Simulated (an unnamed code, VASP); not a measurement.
**Mg3Cd2Te5 in VASP and in the unnamed code**

The input INCAR:

```
ALGO     = Normal         # electronic algorithm
EDIFF    = 1E-7           # SCF threshold, eV
ENCUT    = 520            # plane-wave cutoff, eV
GGA      = PE             # functional
ISIF     = 2              # what is computed and relaxed
ISMEAR   = 0              # smearing method
LASPH    = T              # aspherical terms in the spheres
LCHARG   = F              # write CHGCAR
LREAL    = F              # projectors in reciprocal space
LWAVE    = F              # write WAVECAR
NBANDS   = 41             # bands
NELM     = 80             # most SCF steps
PREC     = Accurate       # precision mode
SIGMA    = 0.1            # smearing width, eV
```

Contents of KPOINTS:

```
k-points
0
Gamma
  4 4 4
```

The input POSCAR:

```
Mg3Cd2Te5
1.0
    0.0000000000     -4.6387256717      0.0000000000
    4.6387256717      0.0000000000      0.0000000000
   -2.3193628358      2.3193628358     16.3471432173
Mg Cd Te
3 2 5
Direct
    0.0985492642      0.0985492642      0.1970985284
    0.5000000000      0.5000000000      0.0000000000
    0.9014507358      0.9014507358      0.8029014716
    0.6988771894      0.6988771894      0.3977543787
    0.3011228106      0.3011228106      0.6022456213
    0.0492789476      0.5492789476      0.0985578952
    0.4507210524      0.9507210524      0.9014421048
    0.8524648166      0.3524648166      0.7049296333
    0.2500000000      0.7500000000      0.5000000000
    0.6475351834      0.1475351834      0.2950703667
```

Input for the unnamed code:

```yaml
crystal:
  lattice:
    - [0.0, -4.6387256717, 0.0]
    - [4.6387256717, 0.0, 0.0]
    - [-2.3193628358, 2.3193628358, 16.3471432173]
  atoms:
    - { symbol: Mg, position: [0.0985492642, 0.0985492642, 0.1970985284] }
    - { symbol: Mg, position: [0.5, 0.5, 0.0] }
    - { symbol: Mg, position: [0.9014507358, 0.9014507358, 0.8029014716] }
    - { symbol: Cd, position: [0.6988771894, 0.6988771894, 0.3977543787] }
    - { symbol: Cd, position: [0.3011228106, 0.3011228106, 0.6022456213] }
    - { symbol: Te, position: [0.0492789476, 0.5492789476, 0.0985578952] }
    - { symbol: Te, position: [0.4507210524, 0.9507210524, 0.9014421048] }
    - { symbol: Te, position: [0.8524648166, 0.3524648166, 0.7049296333] }
    - { symbol: Te, position: [0.25, 0.75, 0.5] }
    - { symbol: Te, position: [0.6475351834, 0.1475351834, 0.2950703667] }
basis:
  ecutwfc: 420
kpoints:
  mp_grid: { grid: [4, 4, 4] }
hamiltonian:
  xc: pbe
scf:
  occupations: { method: gaussian, width: 0.1 }
  lower_state_search: "off"
output:
  forces: true
  stress: true
  eigenvalues: true
```

Alike in both runs: task single point; functional PBE; k mesh 4 × 4 × 4; occupations gaussian, width 0.1 eV; no spin polarisation.

|  | VASP | unnamed code |
| --- | --- | --- |
| version | VASP 6.6.1 | unnamed code |
| potentials or method | VASP PAW PBE potentials, release 64 (Mg, Cd, Te) | scalar-relativistic, plane waves, PAW |
| plane-wave cutoff (eV) | 520 | 420 |
| valence electrons in the cell | 60 | 150 |

```tsv
	VASP	unnamed code	unnamed code less VASP
gap on the k mesh at the Fermi level (eV)	1.44	1.45	+0.004
least direct gap on the mesh (eV)	1.44	1.45	+0.004
pressure (GPa)	0.1	0.0	-0.03
traceless stress, the component that is largest in VASP (GPa)	-0.11	-0.11	0.000
rms of the force components (eV/Å)	0.008	0.003	-0.0043
```

Atom by atom the forces differ by 0.004 eV/Å (rms over components). VASP's potentials hold 60 valence electrons a cell and the unnamed code's 150, so a difference there can come from the potentials and not from the codes.

Spin-orbit coupling is off throughout.

Run times:

|  | VASP | unnamed code |
| --- | --- | --- |
| wall time | not given | 13 s |
| run on | 1 core | 4 threads |
| processor | Intel Xeon 6975P-C (Granite Rapids) | Intel Xeon at 2.7 GHz |
| launch command | `mpirun -np 1 vasp_std > vasp.out` | `dft run input.yaml --threads 4 --pin off --max-ram 8192MiB --backend cpu --events-out ev --progress --plain --runs-dir out` |

Each time is that of a single run on a shared host, so it is rough. A time includes anything else that the run computed. The unnamed code was a development build. These times show the scale of the cost.
